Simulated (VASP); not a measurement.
A run of VASP 6.6.1 is set up as follows.

INCAR

```
  ALGO = Normal
  EDIFF = 1E-6
  ENCUT = 600
  GGA = PE
  GGA_COMPAT = False
  ISIF = 2
  ISMEAR = -1
  LASPH = True
  LCHARG = False
  LDAU = True
  LDAUJ = 0 0
  LDAUL = 3 -1
  LDAUPRINT = 1
  LDAUTYPE = 2
  LDAUU = 6 0
  LMAXMIX = 6
  LREAL = False
  LWAVE = False
  NBANDS = 16
  NELM = 200
  PREC = Accurate
  SIGMA = 0.05
```

File KPOINTS:

```
k-points
0
Gamma
  4 4 4
```

Contents of POSCAR:

```
CeO
1.0
    2.9900000000      0.0000000000      0.0000000000
    0.0000000000      2.9900000000      0.0000000000
    0.0000000000      0.0000000000      2.9900000000
Ce O
1 1
Direct
    0.0000000000      0.0000000000      0.0000000000
    0.5000000000      0.5000000000      0.5000000000
```

Potentials or basis: VASP PAW PBE potentials, release 64 (Ce, O).

Run with:

```bash
$ cat potpaw_PBE.64/Ce/POTCAR potpaw_PBE.64/O/POTCAR > POTCAR
$ mpirun -np 1 vasp_std > vasp.out
```

Task: Estimate the pressure.

Result: 23.1 GPa.

Task: Predict the band gap on the k mesh.

Result: Zero (bands 9 and 10 overlap by 3.66 eV).

Eigenvalues of the final occupation matrices:
| site | spin | trace | eigenvalues |
| --- | --- | --- | --- |
| site 1 f | 1 | 0.39 | 0.01 0.01 0.01 0.03 0.11 0.11 0.11 |
| site 1 f | 2 | 0.39 | 0.01 0.01 0.01 0.03 0.11 0.11 0.11 |

Caveat: the k points lie up to 0.53 Å⁻¹ apart, too coarse for converged energies and pressures of a metal; spin-orbit coupling is left out, which moves the levels of the heavy elements; the run has no spin polarisation; U without spin polarisation on a metal has little footing. Spin polarisation is off, so any magnetic state and its effect on volume and gap are missing.

Timing: the PBE+U single point behind this (2 atoms in its input) took 19 s on one MPI rank of Intel Xeon (Emerald Rapids). The host was shared, so the time is rough.
